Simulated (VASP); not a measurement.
Set up this calculation in VASP 6.6.1, as the native input.

| Quantity | Value |
| --- | --- |
| Task | single point |
| Functional | LDA |
| Potentials or basis | VASP PAW LDA potentials, release 64 (Mn_pv) |
| Cutoff | 520 eV |
| k mesh | 17 × 17 × 9 |
| Occupations | fermi-dirac, width 0.1 eV |
| Spin | no spin polarisation |
| Dipole correction | no |
| Further INCAR settings | ALGO = Normal; EDIFF = 1e-06; NBANDS = 20 |

The structure of Mn lies in POSCAR:

```
Mn
1.0
   -1.3439567319      1.6354144334      1.1987176510
    1.6354144334     -1.3439567319      1.1987176510
    2.7330970638      2.7330970638     -0.6649123368
Mn
2
Direct
    0.0416635149      0.9583364851      0.0000000000
    0.7083364851      0.2916635149      0.5000000000
```

This isn't the form of Mn at room conditions, which is a 58-atom cubic cell.

The input as run:

INCAR

```
PREC = Accurate
ENCUT = 520
EDIFF = 1E-6
ISMEAR = -1
SIGMA = 0.1
LREAL = F
LASPH = T
NELM = 60
ALGO = Normal
ISIF = 2
LWAVE = F
LCHARG = F
GGA = CA
NBANDS = 20
```

KPOINTS

```
Automatic mesh
0
Gamma
  17 17 9
```

Potentials or basis: VASP PAW LDA potentials, release 64 (Mn_pv).

The run is started by

```console
$ cat potpaw_LDA.64/Mn_pv/POTCAR > POTCAR
$ mpirun -np 1 vasp_std > vasp.out
```

Results of the run:

```json
{"Pressure": "0.5 GPa", "Band gap on the k mesh": "zero (bands 13 and 14 overlap by 2.16 eV)"}
```

Caveat: the run has no spin polarisation.

Wall time 6.3 min on 1 thread of Intel Xeon 8259CL, with other jobs on the host, peak memory 0.31 GiB.
